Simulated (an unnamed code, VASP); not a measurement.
# Two plane-wave programs on W

```
W
1.0
     3.18342    0.00000    0.00000
     0.00000    3.18342    0.00000
     0.00000    0.00000   25.55030
W
7
Direct
  0.00000 0.00000 0.31925
  0.50000 0.50000 0.37458
  0.00000 0.00000 0.43826
  0.50000 0.50000 0.50000
  0.00000 0.00000 0.56174
  0.50000 0.50000 0.62542
  0.00000 0.00000 0.68075
```

Alike in both runs: functional PBE; k mesh 11 × 11 × 1; occupations fermi-dirac, width 0.08 eV; no spin polarisation.

The unnamed code relaxed the structure, and its values are those at the end. VASP's run is a single point on that final structure, the one shown.

```csv
,VASP,unnamed code
version,VASP 6.6.1,unnamed code
potentials or method,"VASP PAW PBE potentials, release 64 (W_sv)","PAW with the unnamed code's default frozen-core files, scalar-relativistic"
plane-wave cutoff (eV),520,420
valence electrons in the cell,98,98
```

The unnamed code gave:

| Quantity | Value |
| --- | --- |
| rms of the force components (eV/Å) | 0.001 |

Which values does VASP return?

rms of the force components (eV/Å): 0.014.

The unnamed code's warnings: stress scf threshold loose, xc potential rough in thin density.

Neither program's run includes spin-orbit coupling.

Cost of the runs:

|  | unnamed code | VASP |
| --- | --- | --- |
| wall time | 76 s | not given |
| run on | 3 threads | 1 core |
| processor | Arm Neoverse V2 | Intel Xeon Platinum 8259CL (Skylake/Cascade Lake) |
| launch command | `dft run input.yaml --threads 3 --pin off --max-ram 8192MiB --backend cpu --events-out ev --progress --plain --runs-dir out` | `mpirun -np 1 vasp_std > vasp.out` |

Each run was timed once on a host shared with other jobs, which can slow it. The unnamed code's time covers its whole relaxation, of 6 steps. The unnamed code was a development build.
